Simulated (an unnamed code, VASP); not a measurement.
## One calculation of MoS2, two programs

Contents of INCAR:

```
ALGO = Normal
EDIFF = 1E-7
EDIFFG = -0.008
ENCUT = 520
GGA = PE
IBRION = 2
ISIF = 2
ISMEAR = 0
KPAR = 4
LASPH = T
LCHARG = F
LREAL = F
LWAVE = F
NELM = 80
NSW = 60
PREC = Accurate
SIGMA = 0.02
```

KPOINTS

```
k-points
0
Gamma
  12 12 2
```

The input POSCAR:

```
MoS2
1.0
    3.1850687718      0.0000000000      0.0000000000
   -1.5925343859      2.7583504691      0.0000000000
    1.7769603778      0.0000000000     14.8080031482
Mo S
2 4
Direct
    0.6675926898      0.3351853795      0.2500000000
    0.3324073102      0.6648146205      0.7500000000
    0.7049588453      0.3314893561      0.6444808465
    0.2950411547      0.6685106439      0.3555191535
    0.6265305109      0.3314893561      0.8555191535
    0.3734694891      0.6685106439      0.1444808465
```

Input for the unnamed code:

```yaml
crystal:
  lattice:
    - [3.1850687718, 0.0, 0.0]
    - [-1.5925343859, 2.7583504691, 0.0]
    - [1.7769603778, 0.0, 14.8080031482]
  atoms:
    - { symbol: Mo, position: [0.6675926898, 0.3351853795, 0.25] }
    - { symbol: Mo, position: [0.3324073102, 0.6648146205, 0.75] }
    - { symbol: S, position: [0.7049588453, 0.3314893561, 0.6444808465] }
    - { symbol: S, position: [0.2950411547, 0.6685106439, 0.3555191535] }
    - { symbol: S, position: [0.6265305109, 0.3314893561, 0.8555191535] }
    - { symbol: S, position: [0.3734694891, 0.6685106439, 0.1444808465] }
basis:
  ecutwfc: 420
kpoints:
  mp_grid: { grid: [12, 12, 2] }
hamiltonian:
  xc: pbe
scf:
  occupations: { method: gaussian, width: 0.02 }
output:
  forces: true
  stress: true
  eigenvalues: true
relax:
  adjacent_minimum: "off"
  f_tol: 0.008
  max_steps: 40
```

Change from the starting cell: shear of c along a, cell held, atoms relaxed: +12.0 %.

Alike in both runs: task relaxation of the atoms; functional PBE; k mesh 12 × 12 × 2; occupations gaussian, width 0.02 eV; no spin polarisation.

|  | VASP | unnamed code |
| --- | --- | --- |
| version | VASP 6.6.1 | unnamed code |
| potentials or method | VASP PAW PBE potentials, release 64 (Mo_sv, S) | scalar-relativistic, plane waves, PAW |
| plane-wave cutoff (eV) | 520 | 420 |
| valence electrons in the cell | 52 | 52 |

|  | VASP | unnamed code | unnamed code less VASP |
| --- | --- | --- | --- |
| gap on the k mesh at the Fermi level, each at its own relaxed structure (eV) | 1.45 | 1.44 | -0.008 |

The unnamed code's warnings: stress scf threshold loose.

How long it took:

- unnamed code: 46 s of wall time on 1 thread of an Intel Xeon 6975P-C (Granite Rapids), started by `dft run input.yaml --threads 1 --pin off --max-ram 2560MiB --backend cpu --events-out ev --progress --plain --runs-dir out`.

Each run was timed once on a shared host, so it is rough. The unnamed code's time covers its whole relaxation, of 6 steps. The unnamed code was a development build. These times show the scale of the cost.
